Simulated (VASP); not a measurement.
# InSb (I-4m2) in VASP: notebook, part 2 of 2

VASP 6.6.1.

### 3 Single point, PBE

Input file INCAR:

```
SYSTEM = InSb
PREC     = Accurate       ! precision mode
ENCUT    = 520            ! plane-wave cutoff, eV
EDIFF    = 1E-6           ! SCF threshold, eV
ISMEAR   = 0              ! smearing method
SIGMA    = 0.15           ! smearing width, eV
LREAL    = .FALSE.        ! projectors in reciprocal space
LASPH    = .TRUE.         ! aspherical terms in the spheres
NELM     = 100            ! most SCF steps
ALGO     = Normal         ! electronic algorithm
ISIF     = 2              ! what is computed and relaxed
LWAVE    = .FALSE.        ! write WAVECAR
LCHARG   = .TRUE.         ! write CHGCAR
GGA      = PE             ! functional
LELF     = .TRUE.         ! ELF
LVHAR    = .TRUE.       
NBANDS   = 16             ! bands
```

Input file KPOINTS:

```
Automatic mesh
0
G
  14 14 14
  0 0 0
```

Input file POSCAR:

```
InSb
1.0
    0.0000000000      3.2834767473      3.1521376774
    3.2834767473      0.0000000000      3.1521376774
    3.2834767473      3.2834767473      0.0000000000
In Sb
1 1
Direct
    0.0000000000      0.0000000000      0.0000000000
    0.7500000000      0.7500000000      0.7500000000
```

Potentials or basis: VASP PAW PBE potentials, release 64 (In_d, Sb).

Command:

```sh
> cat potpaw_PBE.64/In_d/POTCAR potpaw_PBE.64/Sb/POTCAR > POTCAR
> mpirun -np 1 vasp_std > vasp.out
```

It took 2.8 min on 1 thread of Intel Xeon Platinum 8488C (Sapphire Rapids), shared host; peak memory 0.42 GiB.

Results (log left out):

```
Free energy            : -6.9015 eV
Pressure               : 3.1 GPa
Band gap on the k mesh : 0.14 eV (least direct gap 0.19 eV)
```

Stress tensor (GPa, compression positive):
```
2.76 0.00 0.00
0.00 2.76 0.00
0.00 0.00 3.72
```

Levels at points of the mesh, in eV from the valence-band top:
```
           k point  band 7  band 8  band 9  band 10  band 11  band 12
(0.00, 0.00, 0.00)   -0.19   -0.06   -0.06     0.13     2.92     3.01
(0.50, 0.00, 0.00)   -5.61   -1.12   -0.87     0.53     3.72     3.95
(0.50, 0.50, 0.00)   -5.78   -2.39   -2.39     1.14     1.23     8.18
(0.50, 0.00, 0.50)   -5.96   -2.19   -2.17     1.43     1.44     8.01
```

Caveat: the cell stands under pressure; the smearing spreads over this small gap; semilocal functionals underestimate gaps, and a narrow one can read as zero; spin-orbit coupling is left out, which moves the levels of the heavy elements. A k mesh can miss the band edges.

### 4 Single point, PBE

Input file INCAR:

```
PREC = Accurate
ENCUT = 520
EDIFF = 1E-7
ISMEAR = 0
SIGMA = 0.15
LREAL = False
LASPH = True
NELM = 80
ALGO = Normal
ISIF = 2
LWAVE = False
LCHARG = False
GGA = PE
NBANDS = 16
```

Input file KPOINTS:

```
Automatic mesh
0
Gamma
  14 14 14
```

Input file POSCAR:

```
InSb
1.0
    0.0000000000      3.4194116015      2.9064998613
    3.4194116015      0.0000000000      2.9064998613
    3.4194116015      3.4194116015      0.0000000000
In Sb
1 1
Direct
    0.0000000000      0.0000000000      0.0000000000
    0.7500000000      0.7500000000      0.7500000000
```

Potentials or basis: VASP PAW PBE potentials, release 64 (In_d, Sb).

Command:

```sh
> cat potpaw_PBE.64/In_d/POTCAR potpaw_PBE.64/Sb/POTCAR > POTCAR
> mpirun -np 1 vasp_std > vasp.out
```

OUTCAR:

```text
PREC = Accurate
   ENCUT = 520
   EDIFF = 1E-7
   ISMEAR = 0
   LREAL = False
   LASPH = True
   NELM = 80
   ISIF = 2
   GGA = PE

 ion  position               nearest neighbor table
   1  0.000  0.000  0.000-   2 2.82   2 2.82   2 2.82   2 2.82
   2  0.750  0.750  0.750-   1 2.82   1 2.82   1 2.82   1 2.82

  LATTYP: Found a body centered tetragonal cell.
 ALAT       =     4.8357782622
 C/A-ratio  =     1.2020815280

  Lattice vectors:

 A1 = (   0.0000000000,  -3.4194116015,  -2.9064998613)
[... 642 lines left out ...]

------------------------ aborting loop because EDIFF is reached ----------------------------------------

  FORCE on cell =-STRESS in cart. coord.  units (eV):
  Direction    XX          YY          ZZ          XY          YZ          ZX
  --------------------------------------------------------------------------------------
  -------------------------------------------------------------------------------------
  Total        0.7471979      0.7471979      1.9307086      0.0000000      0.0000000     -0.0000000
  in kB       17.6133980     17.6133980     45.5118252      0.0000000      0.0000000     -0.0000000
  external PRESSURE =      26.9128737 kB  Pullay stress =       0.0000000 kB

 VOLUME and BASIS-vectors are now :
 -----------------------------------------------------------------------------
  energy-cutoff  :      520.00
  volume of cell :       67.97
      direct lattice vectors                 reciprocal lattice vectors
     0.000000000  3.419411601  2.906499861    -0.146223988  0.146223988  0.172028221
     3.419411601  0.000000000  2.906499861     0.146223988 -0.146223988  0.172028221
     3.419411601  3.419411601  0.000000000     0.146223988  0.146223988 -0.172028221

 POSITION                                       TOTAL-FORCE (eV/Angst)
 -----------------------------------------------------------------------------------
      0.00000      0.00000      0.00000         0.000000      0.000000     -0.000000
      5.12912      5.12912      4.35975        -0.000000     -0.000000      0.000000
 -----------------------------------------------------------------------------------
    total drift:                               -0.000001     -0.000001      0.000001

  FREE ENERGIE OF THE ION-ELECTRON SYSTEM (eV)
  ---------------------------------------------------
  free  energy   TOTEN  =        -6.8327476970 eV

  energy  without entropy=       -6.8321852915  energy(sigma->0) =       -6.83246649
```

stdout:

```text
POSCAR found type information on POSCAR InSb
 POSCAR found :  2 types and       2 ions
 scaLAPACK will be used
 LDA part: xc-table for (Slater+PW92), standard interpolation
 POSCAR, INCAR and KPOINTS ok, starting setup
 FFT: planning ... GRIDC
 FFT: planning ... GRID_SOFT
 FFT: planning ... GRID
 WAVECAR not read
 entering main loop
```

Wall time 2.6 min (1 thread of Intel Xeon Platinum 8488C (Sapphire Rapids), shared host); peak memory 0.42 GiB.

What came out:

| Quantity | Value |
| --- | --- |
| Free energy | -6.8327 eV |
| Pressure | 2.7 GPa |
| Band gap on the k mesh | 0.11 eV (least direct gap 0.55 eV) |

Stress tensor (GPa, compression positive):
```
1.76 0.00 0.00
0.00 1.76 0.00
0.00 0.00 4.55
```

Caveat: semilocal functionals underestimate gaps, and a narrow one can read as zero; spin-orbit coupling is left out, which moves the levels of the heavy elements. A k mesh can miss the band edges.

### 5 Single point, PBE

Input file INCAR:

```
SYSTEM = InSb
ALGO = Normal ; EDIFF = 1E-6
ENCUT = 520 ; GGA = PE
ISIF = 2 ; ISMEAR = 0
LASPH = .TRUE. ; LCHARG = .FALSE.
LREAL = .FALSE. ; LWAVE = .FALSE.
NBANDS = 16 ; NELM = 80
PREC = Accurate ; SIGMA = 0.15
```

Input file KPOINTS:

```
k-points
0
G
  14 14 14
  0 0 0
```

Input file POSCAR:

```
InSb
1.0
    0.0000000000      3.3303898962      3.0639587045
    3.3303898962      0.0000000000      3.0639587045
    3.3303898962      3.3303898962      0.0000000000
In Sb
1 1
Direct
    0.0000000000      0.0000000000      0.0000000000
    0.7500000000      0.7500000000      0.7500000000
```

Potentials or basis: VASP PAW PBE potentials, release 64 (In_d, Sb).

Command:

```sh
> cat potpaw_PBE.64/In_d/POTCAR potpaw_PBE.64/Sb/POTCAR > POTCAR
> mpirun -np 1 vasp_std > vasp.out
```

OUTCAR:

```text
SYSTEM = InSb
   EDIFF = 1E-6
   ENCUT = 520
   GGA = PE
   ISIF = 2
   ISMEAR = 0
   LASPH = .TRUE.
   LREAL = .FALSE.
   NELM = 80
   PREC = Accurate

 ion  position               nearest neighbor table
   1  0.000  0.000  0.000-   2 2.81   2 2.81   2 2.81   2 2.81
   2  0.750  0.750  0.750-   1 2.81   1 2.81   1 2.81   1 2.81

  LATTYP: Found a body centered tetragonal cell.
 ALAT       =     4.7098825592
 C/A-ratio  =     1.3010764774

  Lattice vectors:

[... 645 lines left out ...]

  FORCE on cell =-STRESS in cart. coord.  units (eV):
  Direction    XX          YY          ZZ          XY          YZ          ZX
  --------------------------------------------------------------------------------------
  -------------------------------------------------------------------------------------
  Total        1.0228751      1.0228751      1.7732549      0.0000000      0.0000000     -0.0000000
  in kB       24.1118271     24.1118271     41.8002323      0.0000000      0.0000000     -0.0000000
  external PRESSURE =      30.0079622 kB  Pullay stress =       0.0000000 kB

 VOLUME and BASIS-vectors are now :
 -----------------------------------------------------------------------------
  energy-cutoff  :      520.00
  volume of cell :       67.97
      direct lattice vectors                 reciprocal lattice vectors
     0.000000000  3.330389896  3.063958705    -0.150132572  0.150132572  0.163187578
     3.330389896  0.000000000  3.063958705     0.150132572 -0.150132572  0.163187578
     3.330389896  3.330389896  0.000000000     0.150132572  0.150132572 -0.163187578

 POSITION                                       TOTAL-FORCE (eV/Angst)
 -----------------------------------------------------------------------------------
      0.00000      0.00000      0.00000        -0.000000     -0.000000     -0.000000
      4.99558      4.99558      4.59594         0.000000      0.000000      0.000000
 -----------------------------------------------------------------------------------
    total drift:                                0.000000      0.000000      0.000000

  FREE ENERGIE OF THE ION-ELECTRON SYSTEM (eV)
  ---------------------------------------------------
  free  energy   TOTEN  =        -6.8849009629 eV

  energy  without entropy=       -6.8847556516  energy(sigma->0) =       -6.88482831
```

OSZICAR:

```text
N       E                     dE             d eps       ncg     rms          rms(c)
DAV:   1     0.113210624770E+03    0.11321E+03   -0.79155E+03  7808   0.112E+03
DAV:   2     0.144499982052E+00   -0.11307E+03   -0.10937E+03  8856   0.281E+02
DAV:   3    -0.679047475367E+01   -0.69350E+01   -0.69143E+01 10104   0.716E+01
DAV:   4    -0.698635573063E+01   -0.19588E+00   -0.19584E+00 10016   0.139E+01
DAV:   5    -0.699644101396E+01   -0.10085E-01   -0.10085E-01 11824   0.253E+00    0.415E+00
DAV:   6    -0.689739036759E+01    0.99051E-01   -0.15506E-01 11360   0.600E+00    0.241E+00
DAV:   7    -0.688332040908E+01    0.14070E-01   -0.68836E-02 10512   0.245E+00    0.624E-01
DAV:   8    -0.688420870739E+01   -0.88830E-03   -0.77325E-03 10320   0.101E+00    0.257E-01
DAV:   9    -0.688482476700E+01   -0.61606E-03   -0.94274E-04  9976   0.259E-01    0.783E-02
DAV:  10    -0.688485918409E+01   -0.34417E-04   -0.46143E-05 10640   0.469E-02    0.386E-02
DAV:  11    -0.688489922845E+01   -0.40044E-04   -0.73568E-05  9232   0.548E-02    0.249E-02
DAV:  12    -0.688490065345E+01   -0.14250E-05   -0.13354E-06  9400   0.799E-03    0.682E-03
DAV:  13    -0.688490096287E+01   -0.30942E-06   -0.12557E-06  9248   0.685E-03
   1 F= -.68849010E+01 E0= -.68848283E+01  d E =-.145311E-03
```

stdout:

```text
POSCAR found type information on POSCAR InSb
 POSCAR found :  2 types and       2 ions
 scaLAPACK will be used
 LDA part: xc-table for (Slater+PW92), standard interpolation
 POSCAR, INCAR and KPOINTS ok, starting setup
 FFT: planning ... GRIDC
 FFT: planning ... GRID_SOFT
 FFT: planning ... GRID
 WAVECAR not read
 entering main loop
```

Wall time 2.8 min (1 thread of Intel Xeon Platinum 8488C (Sapphire Rapids), shared host); peak memory 0.41 GiB.

Results:

```
Free energy            : -6.8849 eV
Pressure               : 3.0 GPa
Band gap on the k mesh : 0.19 eV (least direct gap 0.36 eV)
```

Stress tensor (GPa, compression positive):
```
2.41 0.00 0.00
0.00 2.41 0.00
0.00 0.00 4.18
```

Caveat: the cell stands under pressure; semilocal functionals underestimate gaps, and a narrow one can read as zero; spin-orbit coupling is left out, which moves the levels of the heavy elements.

### 6 The runs side by side

```csv
cell,gap on the mesh (eV),pressure (GPa)
"a = 5.101, b = 5.101, c = 4.002 Å, angles 66.9, 66.9, 46.2°, 2 atoms",none,1.7
"a = 4.552, b = 4.552, c = 4.644 Å, angles 59.3, 59.3, 61.3°, 2 atoms",0.14,3.1
"a = 4.488, b = 4.488, c = 4.836 Å, angles 57.4, 57.4, 65.2°, 2 atoms",0.11,2.7
"a = 4.525, b = 4.525, c = 4.710 Å, angles 58.6, 58.6, 62.7°, 2 atoms",0.19,3.0
```

Alike in all rows: task single point; level PBE; potentials or basis VASP PAW PBE potentials, release 64 (In_d, Sb); no spin polarisation; k mesh 14 × 14 × 14; cutoff (eV) 520; smearing gaussian 0.15 eV.

Caveats: semilocal functionals underestimate gaps, and a narrow one can read as zero; spin-orbit coupling is left out, which moves the levels of the heavy elements; the cell stands under pressure (at least some runs); the stress differs along the axes, from -3 to 4 GPa (at least some runs); the smearing spreads over this small gap (at least some runs).

Absolute energies hang on the potentials; compare differences alone.
